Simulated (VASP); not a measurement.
# NiO2 (P-3m1) in VASP: further runs, part 2 of 2

VASP 6.6.1.

### Step 3. Single point, PBEsol

Input file INCAR:

```
PREC     = Accurate       # precision mode
ENCUT    = 700            # plane-wave cutoff, eV
EDIFF    = 1E-6           # SCF threshold, eV
ISMEAR   = 0              # smearing method
SIGMA    = 0.05           # smearing width, eV
LREAL    = F              # projectors in reciprocal space
LASPH    = T              # aspherical terms in the spheres
NELM     = 120            # most SCF steps
ALGO     = Normal         # electronic algorithm
ISIF     = 2              # what is computed and relaxed
LWAVE    = F              # write WAVECAR
LCHARG   = F              # write CHGCAR
GGA      = PS             # functional
NBANDS   = 22             # bands
GGA_COMPAT= F
```

Input file KPOINTS:

```
regular mesh
0
Gamma
  12 12 6
```

Input file POSCAR:

```
NiO2
1.0
    2.8221285779      0.0000000000      0.0000000000
   -1.4110642890      2.4440350412      0.0000000000
    0.0000000000      0.0000000000      4.8391038725
Ni O
1 2
Direct
    0.0000000000      0.0000000000      0.5000000000
    0.6666666667      0.3333333333      0.6625222406
    0.3333333333      0.6666666667      0.3374777594
```

Potentials or basis: VASP PAW PBE potentials, release 64 (Ni_sv_GW, O).

On the command line:

```
$ cat potpaw_PBE.64/Ni_sv_GW/POTCAR potpaw_PBE.64/O/POTCAR > POTCAR
$ mpirun -np 1 vasp_std > vasp.out
```

OUTCAR:

```text
PREC = Accurate
   ENCUT = 700
   EDIFF = 1E-6
   ISMEAR = 0
   LREAL = F
   LASPH = T
   NELM = 120
   ISIF = 2
   GGA = PS

 ion  position               nearest neighbor table
   1  0.000  0.000  0.500-   2 1.81   3 1.81   2 1.81   3 1.81   2 1.81   3 1.81
   2  0.667  0.333  0.663-   1 1.81   1 1.81   1 1.81
   3  0.333  0.667  0.337-   1 1.81   1 1.81   1 1.81

  LATTYP: Found a hexagonal cell.
 ALAT       =     2.8221285779
 C/A-ratio  =     1.7147000000

  Lattice vectors:

 A1 = (   2.8221285779,   0.0000000000,   0.0000000000)
 A2 = (  -1.4110642890,   2.4440350412,   0.0000000000)
 A3 = (   0.0000000000,   0.0000000000,   4.8391038725)

Analysis of symmetry for initial positions (statically):
=====================================================================
 Subroutine PRICEL returns:
 Original cell was already a primitive cell.

 Routine SETGRP: Setting up the symmetry group for a
 hexagonal supercell.

 Subroutine GETGRP returns: Found 12 space group operations
[... 162 lines left out ...]
  ---------------------------------------------------
  free energy    TOTEN  =       -19.43588165 eV

  energy without entropy =      -19.43588165  energy(sigma->0) =      -19.43588165

 E-fermi :   2.2345     XC(G=0): -10.4965

 val. band max:        1.9083961449   @ k =   0.0000   0.0000   0.5000
 cond. band min:       2.8093083247   @ k =   0.3333   0.0000   0.3333
 fundamental gap:      0.9009121797
 Fermi energy:         2.2345321130

 k-point     1 :       0.0000    0.0000    0.0000
  band No.  band energies     occupation
      1    -102.3963      2.00000
      2     -63.0913      2.00000
      3     -63.0913      2.00000
      4     -62.4965      2.00000
      5     -18.9128      2.00000
      6     -15.2634      2.00000
[... 589 lines left out ...]
     21      19.0027      0.00000
     22      21.4690      0.00000

 [... further k-points ...]

------------------------ aborting loop because EDIFF is reached ----------------------------------------

  FORCE on cell =-STRESS in cart. coord.  units (eV):
  Direction    XX          YY          ZZ          XY          YZ          ZX
  --------------------------------------------------------------------------------------
  -------------------------------------------------------------------------------------
  Total        2.9093892      2.9093892      3.9183970     -0.0000000      0.0000000     -0.0000000
  in kB      139.6571685    139.6571685    188.0917917     -0.0000000      0.0000000     -0.0000000
  external PRESSURE =     155.8020429 kB  Pullay stress =       0.0000000 kB

 VOLUME and BASIS-vectors are now :
 -----------------------------------------------------------------------------
  energy-cutoff  :      700.00
  volume of cell :       33.38
      direct lattice vectors                 reciprocal lattice vectors
     2.822128578  0.000000000  0.000000000     0.354342466  0.204579718  0.000000000
    -1.411064289  2.444035041  0.000000000     0.000000000  0.409159436  0.000000000
     0.000000000  0.000000000  4.839103872     0.000000000  0.000000000  0.206649832

 POSITION                                       TOTAL-FORCE (eV/Angst)
 -----------------------------------------------------------------------------------
      0.00000      0.00000      2.41955         0.000000      0.000000      0.000000
      1.41106      0.81468      3.20601        -0.000000      0.000000      2.668815
     -0.00000      1.62936      1.63309        -0.000000      0.000000     -2.668815
 -----------------------------------------------------------------------------------
    total drift:                                0.000000     -0.000000      0.000000

  FREE ENERGIE OF THE ION-ELECTRON SYSTEM (eV)
  ---------------------------------------------------
  free  energy   TOTEN  =       -19.4358816459 eV

  energy  without entropy=      -19.4358816459  energy(sigma->0) =      -19.43588165
```

Wall time 55 s (1 thread of Intel Xeon 6975P-C (Granite Rapids), shared host); peak memory 0.26 GiB.

Results:

* Free energy: -19.4359 eV
* Pressure: 15.6 GPa
* Largest force: 2.669 eV/Å
* Band gap on the k mesh: 0.90 eV (least direct gap 1.39 eV)

Forces on the atoms (eV/Å):
```
Ni   0.000  0.000  0.000
O    0.000  0.000  2.669
O    0.000  0.000 -2.669
```

Stress tensor (GPa, compression positive):
```
13.97  0.00  0.00
 0.00 13.97  0.00
 0.00  0.00 18.81
```

Caveat: the cell stands under pressure; the PAW data sets were made with another functional, which shifts forces and pressure a little; the run has no spin polarisation. Spin polarisation is off, so any magnetic state and its effect on volume and gap are missing.
